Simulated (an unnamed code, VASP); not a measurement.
# Two plane-wave programs on Rh

INCAR

```
PREC = Accurate ; ENCUT = 500
EDIFF = 1E-6 ; ISMEAR = 0
SIGMA = 0.1 ; LREAL = F
LASPH = T ; NELM = 120
ALGO = Normal ; ISIF = 2
LWAVE = F ; LCHARG = T
GGA = PE ; LELF = T
LVHAR = T ; NBANDS = 14
GGA_COMPAT = F
```

KPOINTS

```
Automatic mesh
0
Gamma
  18 18 18
```

File POSCAR:

```
Rh
1.0
    0.0000000000      1.9524742645      1.9524742645
    1.9524742645      0.0000000000      1.9524742645
    1.9524742645      1.9524742645      0.0000000000
Rh
1
Direct
    0.0000000000      0.0000000000      0.0000000000
```

Input for the unnamed code:

```yaml
crystal:
  lattice:
    - [0.0, 1.9524742645, 1.9524742645]
    - [1.9524742645, 0.0, 1.9524742645]
    - [1.9524742645, 1.9524742645, 0.0]
  atoms:
    - { symbol: Rh, position: [0.0, 0.0, 0.0] }
basis:
  ecutwfc: 600.0
kpoints:
  mp_grid: { grid: [18, 18, 18] }
hamiltonian:
  xc: pbe
scf:
  occupations: { method: gaussian, width: 0.1 }
output:
  forces: true
  stress: true
  eigenvalues: true
```

Alike in both runs: task single point; functional PBE; k mesh 18 × 18 × 18; occupations gaussian, width 0.1 eV; no spin polarisation.

|  | VASP | unnamed code |
| --- | --- | --- |
| version | VASP 6.6.1 | unnamed code |
| potentials or method | VASP PAW PBE potentials, release 64 (Rh_pv) | scalar-relativistic, plane waves, PAW |
| plane-wave cutoff (eV) | 500 | 600 |
| valence electrons in the cell | 15 | 17 |

```tsv
	VASP	unnamed code	unnamed code less VASP
gap on the k mesh at the Fermi level (eV)	none	none	-
pressure (GPa)	-12.8	-12.9	-0.11
```

A gap of «none» marks a metal or a gap that the smearing closes. VASP's potentials hold 15 valence electrons a cell and the unnamed code's 17, so a difference there can come from the potentials and not from the codes.

Time and hardware:

|  | unnamed code | VASP |
| --- | --- | --- |
| wall time | 0.8 s | not given |
| run on | 4 threads | 1 core |
| processor | Intel Xeon 6975P-C (Granite Rapids) | AMD EPYC 9R45 (Zen 5) |
| launch command | `dft run input.yaml --threads 4 --pin off --max-ram 10240MiB --backend cpu --events-out ev --progress --plain --runs-dir out` | `mpirun -np 1 vasp_std > vasp.out` |

Each run was timed once on a shared host, so it is rough. A run may also have computed things that aren't shown. The unnamed code was a development build. These times show the scale of the cost.
